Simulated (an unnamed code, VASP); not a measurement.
## Two plane-wave programs on ZnS

The input INCAR:

```
SYSTEM = ZnS
ALGO = Normal ; EDIFF = 1E-8
ENCUT = 520 ; GGA = PE
ISIF = 2 ; ISMEAR = -1
LASPH = .TRUE. ; LCHARG = .FALSE.
LEFG = .TRUE. ; LREAL = Auto
LWAVE = .FALSE. ; NBANDS = 106
NELM = 80 ; PREC = Accurate
SIGMA = 0.02
```

File KPOINTS:

```
k-points
0
G
  8 8 1
  0 0 0
```

The input POSCAR:

```
ZnS
1.0
    3.8073155943      0.0000000000      0.0000000000
   -1.9036577972      3.2972320249      0.0000000000
    0.0000000000      0.0000000000     31.1424028400
Zn S
10 10
Direct
    0.6666666667      0.3333333333      0.2000337500
    0.0000000000      0.0000000000      0.7999734800
    0.6666666667      0.3333333333      0.9000316000
    0.3333333333      0.6666666667      0.7000337500
    0.3333333333      0.6666666667      0.1000484500
    0.6666666667      0.3333333333      0.6000484500
    0.0000000000      0.0000000000      0.0001010500
    0.3333333333      0.6666666667      0.4000316000
    0.0000000000      0.0000000000      0.2999734800
    0.0000000000      0.0000000000      0.5001010500
    0.6666666667      0.3333333333      0.2749385300
    0.0000000000      0.0000000000      0.0749888200
    0.6666666667      0.3333333333      0.6749697500
    0.0000000000      0.0000000000      0.8748569200
    0.3333333333      0.6666666667      0.7749385300
    0.0000000000      0.0000000000      0.5749888200
    0.3333333333      0.6666666667      0.1749697500
    0.3333333333      0.6666666667      0.4750556600
    0.6666666667      0.3333333333      0.9750556600
    0.0000000000      0.0000000000      0.3748569200
```

Input for the unnamed code:

```yaml
crystal:
  lattice:
    - [3.8073155943, 0.0, 0.0]
    - [-1.9036577972, 3.2972320249, 0.0]
    - [0.0, 0.0, 31.14240284]
  atoms:
    - { symbol: Zn, position: [0.6666666667, 0.3333333333, 0.20003375] }
    - { symbol: Zn, position: [0.0, 0.0, 0.79997348] }
    - { symbol: Zn, position: [0.6666666667, 0.3333333333, 0.9000316] }
    - { symbol: Zn, position: [0.3333333333, 0.6666666667, 0.70003375] }
    - { symbol: Zn, position: [0.3333333333, 0.6666666667, 0.10004845] }
    - { symbol: Zn, position: [0.6666666667, 0.3333333333, 0.60004845] }
    - { symbol: Zn, position: [0.0, 0.0, 0.00010105] }
    - { symbol: Zn, position: [0.3333333333, 0.6666666667, 0.4000316] }
    - { symbol: Zn, position: [0.0, 0.0, 0.29997348] }
    - { symbol: Zn, position: [0.0, 0.0, 0.50010105] }
    - { symbol: S, position: [0.6666666667, 0.3333333333, 0.27493853] }
    - { symbol: S, position: [0.0, 0.0, 0.07498882] }
    - { symbol: S, position: [0.6666666667, 0.3333333333, 0.67496975] }
    - { symbol: S, position: [0.0, 0.0, 0.87485692] }
    - { symbol: S, position: [0.3333333333, 0.6666666667, 0.77493853] }
    - { symbol: S, position: [0.0, 0.0, 0.57498882] }
    - { symbol: S, position: [0.3333333333, 0.6666666667, 0.17496975] }
    - { symbol: S, position: [0.3333333333, 0.6666666667, 0.47505566] }
    - { symbol: S, position: [0.6666666667, 0.3333333333, 0.97505566] }
    - { symbol: S, position: [0.0, 0.0, 0.37485692] }
kpoints:
  mp_grid: { grid: [8, 8, 1] }
scf:
  occupations: { method: fermi_dirac, width: 0.02 }
hamiltonian:
  xc: pbe
  pseudopotentials: { kind: paw, frozen_core: stored }
output:
  forces: true
  stress: true
  populations: true
  efg: { quadrupole_moments_barn: { Zn: 0.122, S: -0.0694 } }
```

Alike in both runs: task electric field gradients; functional PBE; k mesh 8 × 8 × 1; occupations fermi-dirac, width 0.02 eV; no spin polarisation.

|  | VASP | unnamed code |
| --- | --- | --- |
| version | VASP 6.6.1 | unnamed code |
| potentials or method | VASP PAW PBE potentials, release 64 (Zn, S) | plane-wave PAW, scalar-relativistic |
| plane-wave cutoff (eV) | 520 | 420 |
| valence electrons in the cell | 180 | 180 |

The unnamed code gave:

| Quantity | Value |
| --- | --- |
| gap on the k mesh at the Fermi level (eV) | 2.16 |
| pressure (GPa) | 2.3 |
| size of Vzz on the site where it differs most (V/Å²) | 2.1 |

Which values does VASP return?

gap on the k mesh at the Fermi level (eV): 2.17; pressure (GPa): 2.5; size of Vzz on the site where it differs most (V/Å²): 2.1.

With one functional, cell and mesh, what is left measures potentials, basis and numerics.

How long it took:

|  | unnamed code | VASP |
| --- | --- | --- |
| wall time | 29 s | not given |
| run on | 1 thread | 1 core |
| processor | Intel Xeon 6975P-C (Granite Rapids) | Intel Xeon 8259CL |
| launch command | `dft run input.yaml --threads 1 --pin off --max-ram 3072MiB --backend cpu --events-out ev --progress --plain --runs-dir out` | `mpirun -np 1 vasp_std > vasp.out` |

Each time is that of a single run on a shared host, so it is rough. A run may also have computed things that aren't shown. The unnamed code was a development build. These times show the scale of the cost.
